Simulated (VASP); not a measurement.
The system is Al2BSe.

```
Al B Se
1.0
     3.38640    0.00000    0.00000
    -1.69320    2.93271    0.00000
     0.00000    0.00000    5.54338
Al B Se
2 1 1
Direct
  0.33333 0.66667 0.79918
  0.66667 0.33333 0.20082
  0.00000 0.00000 0.00000
  0.00000 0.00000 0.50000
```

| Item | Value |
| --- | --- |
| Program | VASP 6.6.1 |
| Task | relaxation of cell and atoms |
| Functional | PBE |
| Potentials or basis | VASP PAW PBE potentials, release 64 (Al, B, Se) |
| Cutoff | 500 eV |
| k mesh | 6 × 6 × 4 |
| Occupations | gaussian, width 0.1 eV |
| Spin | no spin polarisation |

At the start: pressure 12.9 GPa; volume 13.76 Å³/atom.

Problem. How do energy, volume and symmetry change on relaxing?

Solution. Over 6 steps the energy falls by 172.7 meV/atom and the volume is 15.42 Å³/atom (+12.1 %); space group P-3m1 (No. 164, to 0.1 Å) before and after.

Step by step:
| step | energy change (eV) | largest force (eV/Å) | pressure (GPa) | volume (Å³) |
| --- | --- | --- | --- | --- |
| 1 | 0.0000 | 2.3777 | 12.91 | 55.05 |
| 2 | -0.5534 | 0.9318 | -4.44 | 64.37 |
| 3 | -0.5545 | 1.0050 | -3.73 | 63.79 |
| 4 | -0.6860 | 0.2048 | -1.10 | 62.10 |
| 5 | -0.6905 | 0.0342 | -0.50 | 61.79 |
| 6 | -0.6907 | 0.0128 | -0.33 | 61.70 |

Final structure:
```yaml
crystal:
  lattice:
    - [3.56307, 0.00000, 0.00000]
    - [-1.78153, 3.08571, 0.00000]
    - [0.00000, 0.00000, 5.61157]
  atoms:
    - { symbol: Al, position: [0.33333, 0.66667, 0.83306] }
    - { symbol: Al, position: [0.66667, 0.33333, 0.16694] }
    - { symbol: B, position: [0.00000, 0.00000, 0.00000] }
    - { symbol: Se, position: [0.00000, 0.00000, 0.50000] }
```

Caveat: an odd number of electrons without spin polarisation forces a metal; a magnetic or distorted state may lie lower.

The PBE cell relaxation behind this (4 atoms in its input) needed 43 s on one MPI rank of Intel Xeon (Emerald Rapids). Command: `mpirun -np 1 vasp_std > vasp.out`. The host was shared with other jobs.
